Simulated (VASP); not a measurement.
# SnO2 in VASP: notebook

The runs below take SnO2 through single point, with PBE+D3(BJ).

All numbers are computed with VASP 6.6.1; they aren't measurements. Logs are shortened: lines on timing, memory, paths and dates and some standing lists are left out, and cuts for length are marked.

**1. The cell of the first run**

The cell holds a slab with vacuum, 3 atoms: a = 3.090 Å, b = 3.090 Å, c = 22.421 Å, α = 90.00°, β = 90.00°, γ = 120.00°.

**2. Single point, PBE+D3(BJ)**

INCAR reads:

```
SYSTEM = SnO2
PREC = Accurate
ENCUT = 520
EDIFF = 1E-6
ISMEAR = 0
SIGMA = 0.05
LREAL = .FALSE.
LASPH = .TRUE.
NELM = 120
ALGO = Normal
ISIF = 2
LWAVE = .FALSE.
LCHARG = .FALSE.
LDIPOL = .TRUE.
IDIPOL = 3
DIPOL = 0.5 0.5 0.256
GGA = PE
IVDW = 12
NBANDS = 20
GGA_COMPAT = .FALSE.
NELMDL = -8
```

KPOINTS reads:

```
regular mesh
0
G
  9 9 1
  0 0 0
```

POSCAR reads:

```
SnO2
1.0
    3.0899079648      0.0000000000      0.0000000000
   -1.5449539824      2.6759387929      0.0000000000
    0.0000000000      0.0000000000     22.4214614144
Sn O
1 2
Direct
    0.0000000000      0.0000000000      0.2555750157
    0.3333333333      0.6666666667      0.3104494653
    0.3333333333      0.6666666667      0.2007005662
```

Potentials or basis: VASP PAW PBE potentials, release 64 (Sn_d, O).

Run with:

```bash
cat potpaw_PBE.64/Sn_d/POTCAR potpaw_PBE.64/O/POTCAR > POTCAR
mpirun -np 1 vasp_std > vasp.out
```

OUTCAR:

```text
SYSTEM = SnO2
   PREC = Accurate
   ENCUT = 520
   EDIFF = 1E-6
   ISMEAR = 0
   LREAL = .FALSE.
   LASPH = .TRUE.
   NELM = 120
   ISIF = 2
   GGA = PE
   IVDW = 12
   NELMDL = -8
 IVDW          = 12

 ion  position               nearest neighbor table
   1  0.000  0.000  0.256-   3 2.17   3 2.17   3 2.17   2 2.17   2 2.17   2 2.17
   2  0.333  0.667  0.310-   1 2.17   1 2.17   1 2.17
   3  0.333  0.667  0.201-   1 2.17   1 2.17   1 2.17

  LATTYP: Found a hexagonal cell.
 ALAT       =     3.0899079648
 C/A-ratio  =     7.2563525095

  Lattice vectors:

 A1 = (   3.0899079648,   0.0000000000,   0.0000000000)
 A2 = (  -1.5449539824,   2.6759387929,   0.0000000000)
 A3 = (   0.0000000000,   0.0000000000,  22.4214614144)

Analysis of symmetry for initial positions (statically):
=====================================================================
 Subroutine PRICEL returns:
 Original cell was already a primitive cell.

 Routine SETGRP: Setting up the symmetry group for a
 hexagonal supercell.

 Subroutine GETGRP returns: Found 12 space group operations
 (whereof  6 operations were pure point group operations)
 out of a pool of 24 trial point group operations.

The static configuration has the point symmetry C_3v.
 The point group associated with its full space group is D_3h.

Analysis of symmetry for dynamics (positions and initial velocities):
=====================================================================
 Subroutine PRICEL returns:
 Original cell was already a primitive cell.

 Routine SETGRP: Setting up the symmetry group for a
 hexagonal supercell.

 Subroutine GETGRP returns: Found 12 space group operations
 (whereof  6 operations were pure point group operations)
 out of a pool of 24 trial point group operations.

The dynamic configuration has the point symmetry C_3v.
 The point group associated with its full space group is D_3h.

 Subroutine INISYM returns: Found 12 space group operations
 (whereof  6 operations are pure point group operations),
 and found     1 'primitive' translations

----------------------------------------------------------------------------------------

                                     Primitive cell

  volume of cell :     185.3897

  direct lattice vectors                    reciprocal lattice vectors
     3.089907965  0.000000000  0.000000000     0.323634235  0.186850313  0.000000000
    -1.544953982  2.675938793  0.000000000     0.000000000  0.373700625  0.000000000
     0.000000000  0.000000000 22.421461414     0.000000000  0.000000000  0.044600126

  length of vectors
     3.089907965  3.089907965 22.421461414     0.373700625  0.373700625  0.044600126

  position of ions in fractional coordinates (direct lattice)
     0.000000000  0.000000000  0.255575016
     0.333333333  0.666666667  0.310449465
     0.333333333  0.666666667  0.200700566

  ion indices of the primitive-cell ions
   primitive index   ion index
                 1           1
                 2           2
                 3           3

----------------------------------------------------------------------------------------

 KPOINTS: regular mesh

Automatic generation of k-mesh.
 Grid dimensions read from file:
 generate k-points for:    9    9    1

 Generating k-lattice:

  Cartesian coordinates                     Fractional coordinates (reciprocal lattice)
     0.035959359  0.020761146  0.000000000     0.111111111  0.000000000  0.000000000
     0.000000000  0.041522292  0.000000000     0.000000000  0.111111111  0.000000000
     0.000000000  0.000000000  0.044600126     0.000000000  0.000000000  1.000000000

  Length of vectors
     0.041522292  0.041522292  0.044600126

  Shift w.r.t. Gamma in fractional coordinates (k-lattice)
     0.000000000  0.000000000  0.000000000

 Subroutine IBZKPT returns following result:
 ===========================================

 Found     12 irreducible k-points:

 Following reciprocal coordinates:
            Coordinates               Weight
  0.000000  0.000000  0.000000      1.000000
  0.111111  0.000000  0.000000      6.000000
  0.222222  0.000000  0.000000      6.000000
  0.333333  0.000000  0.000000      6.000000
  0.444444  0.000000  0.000000      6.000000
  0.111111  0.111111  0.000000      6.000000
  0.222222  0.111111  0.000000     12.000000
  0.333333  0.111111  0.000000     12.000000
  0.444444  0.111111  0.000000      6.000000
  0.222222  0.222222  0.000000      6.000000
  0.333333  0.222222  0.000000     12.000000
  0.333333  0.333333  0.000000      2.000000
   k-points           NKPTS =     12   k-points in BZ     NKDIM =     12   number of bands    NBANDS=     20
   number of dos      NEDOS =    301   number of ions     NIONS =      3
   total plane-waves  NPLWV =  96768
   dimension x,y,z NGX =    24 NGY =   24 NGZ =  168
   dimension x,y,z NGXF=    48 NGYF=   48 NGZF=  336
   ions per type =               1   2
   NGX,Y,Z   is equivalent  to a cutoff of  12.91, 12.91, 12.46 a.u.
   NGXF,Y,Z  is equivalent  to a cutoff of  25.83, 25.83, 24.91 a.u.
 SYSTEM =  SnO2
   PREC   = accura    normal or accurate (medium, high low for compatibility)
   ISTART =      0    job   : 0-new  1-cont  2-samecut
   ICHARG =      2    charge: 1-file 2-atom 10-const
   ISPIN  =      1    spin polarized calculation?
   LNONCOLLINEAR =      F non collinear calculations
   LSORBIT =      F    spin-orbit coupling
   LASPH  =      T    aspherical Exc in radial PAW
   ENCUT  =  520.0 eV  38.22 Ry    6.18 a.u.   5.75  5.75 41.69*2*pi/ulx,y,z
   NELM   =    120;   NELMIN=  2; NELMDL= -8     # of ELM steps
   EDIFF  = 0.1E-05   stopping-criterion for ELM
   LREAL  =      F    real-space projection
   EDIFFG = 0.1E-04   stopping-criterion for IOM
   NSW    =      0    number of steps for IOM
   IBRION =     -1    ionic relax: 0-MD 1-quasi-New 2-CG
   NFREE  =      0    steps in history (QN), initial steepest desc. (CG)
   ISIF   =      2    stress and relaxation
   ISYM   =      2    0-nonsym 1-usesym 2-fastsym
   POTIM  = 0.5000    time-step for ionic-motion
   TEBEG  =    0.0;   TEEND  =   0.0 temperature during run
   PSTRESS=    0.0 pullay stress
   NELECT =      26.0000    total number of electrons
   NUPDOWN=      -1.0000    fix difference up-down
   EMIN   =  10.00;   EMAX   =-10.00  energy-range for DOS
   EFERMI =   0.00;   METHOD = LEGACY
   ISMEAR =     0;   SIGMA  =   0.05  broadening in eV -4-tet -1-fermi 0-gaus
   EFERMI_NEDOS =   21; number of points for ismear=-14 and -15
   IALGO  =     38    algorithm
   IMIX   =      4    mixing-type and parameters
     AMIX     =   0.40;   BMIX     =  1.00
     AMIX_MAG =   1.60;   BMIX_MAG =  1.00
  volume/ion in A,a.u.               =      61.80       417.02
  Fermi-wavevector in a.u.,A,eV,Ry     =   0.850558  1.607322  9.843126  0.723449
  Thomas-Fermi vector in A             =   1.966554
   LORBIT       =      0    0 simple, 1 ext, 2 COOP (PROOUT), +10 PAW based schemes
   GGA     = PE    functional components
   LHFCALC =     F    Hartree Fock is set to
   AEXX    =    0.0000 exact exchange contribution
   IVDW    =    12    specifies the selected vdW correction
   LEPSILON=     F    determine dielectric tensor
   LRPA    =     F    only Hartree local field effects (RPA)
 non-spin polarized calculation
 Gauss-broadening in eV      SIGMA  =   0.05
  energy-cutoff  :      520.00
  volume of cell :      185.39
 maximum number of plane-waves:      5018
 NGX is ok and might be reduce to    24
   NGX = 11   NGY = 11   NGZ = 83

 number of electron      26.0000007 magnetization

 dipolmoment           0.000000      0.000000      0.000001 electrons x Angstroem

 Free energy of the ion-electron system (eV)
  ---------------------------------------------------
  ext. energy  EPLUGINS =         0.00000000
  ---------------------------------------------------
  free energy    TOTEN  =       -16.72498239 eV

  energy without entropy =      -16.72498239  energy(sigma->0) =      -16.72498239

 E-fermi :  -5.3192     XC(G=0):  -2.7191

 val. band max:       -5.6277986968   @ k =   0.3333   0.3333   0.0000
 cond. band min:      -4.9661662308   @ k =   0.0000   0.0000   0.0000
 fundamental gap:      0.6616324660
 Fermi energy:        -5.3191663284

 k-point     1 :       0.0000    0.0000    0.0000
  band No.  band energies     occupation
      1     -26.3831      2.00000
      2     -26.3831      2.00000
      3     -26.3187      2.00000
      4     -26.0563      2.00000
      5     -26.0563      2.00000
      6     -24.1457      2.00000
[... 12 lines left out ...]
     19       3.9019      0.00000
     20       4.5171      0.00000

 k-point     2 :       0.1111    0.0000    0.0000
  band No.  band energies     occupation
      1     -26.4513      2.00000
      2     -26.3440      2.00000
      3     -26.2608      2.00000
      4     -26.1360      2.00000
      5     -26.0636      2.00000
      6     -23.9918      2.00000
[... 12 lines left out ...]
     19       3.9969      0.00000
     20       4.1511      0.00000

 k-point     3 :       0.2222    0.0000    0.0000
  band No.  band energies     occupation
      1     -26.5728      2.00000
      2     -26.3162      2.00000
      3     -26.2437      2.00000
      4     -26.1621      2.00000
      5     -26.0820      2.00000
      6     -23.5760      2.00000
[... 12 lines left out ...]
     19       4.0878      0.00000
     20       4.8891      0.00000

 k-point     4 :       0.3333    0.0000    0.0000
  band No.  band energies     occupation
      1     -26.6919      2.00000
      2     -26.4930      2.00000
      3     -26.1270      2.00000
      4     -26.1029      2.00000
      5     -26.0663      2.00000
      6     -23.0416      2.00000
[... 153 lines left out ...]
 k-point    11 :       0.3333    0.2222    0.0000
  band No.  band energies     occupation
      1     -26.6523      2.00000
      2     -26.5850      2.00000
      3     -26.1839      2.00000
      4     -26.1748      2.00000
      5     -26.0027      2.00000
      6     -22.4351      2.00000
[... 12 lines left out ...]
     19       6.8715      0.00000
     20       7.8600      0.00000

 k-point    12 :       0.3333    0.3333    0.0000
  band No.  band energies     occupation
      1     -26.6133      2.00000
      2     -26.5893      2.00000
      3     -26.2112      2.00000
      4     -26.2031      2.00000
      5     -26.0090      2.00000
      6     -22.3099      2.00000
[... 12 lines left out ...]
     19       7.4888      0.00000
     20       7.9609      0.00000

------------------------ aborting loop because EDIFF is reached ----------------------------------------

 vacuum level on the upper side and lower side of the slab       (xc-potential included)        -0.144        -0.144

 Edisp (eV)   -0.37261

 E8    (eV) :    -0.1570

  FORCE on cell =-STRESS in cart. coord.  units (eV):
  Direction    XX          YY          ZZ          XY          YZ          ZX
  --------------------------------------------------------------------------------------
  -------------------------------------------------------------------------------------
  Total       0.18524     0.18524     0.12538     0.00000     0.00000     0.00000
  in kB       1.60085     1.60085     1.08357     0.00000     0.00000     0.00000
  external pressure =        1.43 kB  Pullay stress =        0.00 kB

 VOLUME and BASIS-vectors are now :
 -----------------------------------------------------------------------------
  energy-cutoff  :      520.00
  volume of cell :      185.39
      direct lattice vectors                 reciprocal lattice vectors
     3.089907965  0.000000000  0.000000000     0.323634235  0.186850313  0.000000000
    -1.544953982  2.675938793  0.000000000     0.000000000  0.373700625  0.000000000
     0.000000000  0.000000000 22.421461414     0.000000000  0.000000000  0.044600126

 POSITION                                       TOTAL-FORCE (eV/Angst)
 -----------------------------------------------------------------------------------
      0.00000      0.00000      5.73037         0.000000     -0.000000      0.000000
     -0.00000      1.78396      6.96073         0.000000      0.000000      0.074127
     -0.00000      1.78396      4.50000        -0.000000      0.000000     -0.074127
 -----------------------------------------------------------------------------------
    total drift:                                0.000000     -0.000000      0.000068

  FREE ENERGIE OF THE ION-ELECTRON SYSTEM (eV)
  ---------------------------------------------------
  free  energy   TOTEN  =       -17.0975882561 eV

  energy  without entropy=      -17.0975882561  energy(sigma->0) =      -17.09758826

 vacuum level on the upper side and lower side of the slab         2.736         2.736
```

Wall time 2 min (1 thread of Intel Xeon 8259CL, shared host); peak memory 0.31 GiB.

What came out:

| Item | Value |
| --- | --- |
| Free energy | -17.0976 eV |
| Largest force | 0.074 eV/Å |
| Band gap on the k mesh | 0.66 eV, indirect (least direct gap 1.35 eV) |
| Dispersion energy per atom | -0.124 eV |

Forces on the atoms (eV/Å):
```
Sn   0.000  0.000  0.000
O    0.000  0.000  0.074
O    0.000  0.000 -0.074
```

Caveat: spin-orbit coupling is left out, which moves the levels of the heavy elements.

**3. Single point, PBE+D3(BJ)**

INCAR reads:

```
PREC = Accurate ; ENCUT = 520
EDIFF = 1E-6 ; ISMEAR = -1
SIGMA = 0.05 ; LREAL = F
LASPH = T ; NELM = 120
ALGO = Normal ; ISIF = 2
LWAVE = F ; LCHARG = T
LDIPOL = T ; IDIPOL = 3
DIPOL = 0.5 0.5 0.256 ; GGA = PE
IVDW = 12 ; LELF = T
LVHAR = T ; LVACPOTAV = T
NBANDS = 20 ; ISYM = 0
GGA_COMPAT = F ; NELMDL = -8
```

KPOINTS reads:

```
Automatic mesh
0
Gamma
  9 9 1
```

POSCAR is that of step 2.

Potentials or basis: VASP PAW PBE potentials, release 64 (Sn_d, O).

Run with:

```bash
cat potpaw_PBE.64/Sn_d/POTCAR potpaw_PBE.64/O/POTCAR > POTCAR
mpirun -np 1 vasp_std > vasp.out
```

It took 5.8 min on 1 thread of Intel Xeon 8259CL, shared host; peak memory 0.38 GiB.

The run converged. Its results:

| Item | Value |
| --- | --- |
| Free energy | -17.0976 eV |
| Largest force | 0.074 eV/Å |
| Band gap on the k mesh | 0.66 eV, indirect (least direct gap 1.35 eV) |
| Dispersion energy per atom | -0.124 eV |

Forces on the atoms (eV/Å):
```
Sn   0.000  0.000  0.000
O    0.000  0.000  0.074
O    0.000  0.000 -0.074
```

Levels at points of the mesh, in eV from the valence-band top:
```csv
k point,band 10,band 11,band 12,band 13,band 14,band 15,band 16,band 17
"(0.00, 0.00, 0.00)",-1.36,-0.81,-0.81,-0.69,0.66,5.75,8.13,8.41
```

Caveat: spin-orbit coupling is left out, which moves the levels of the heavy elements.
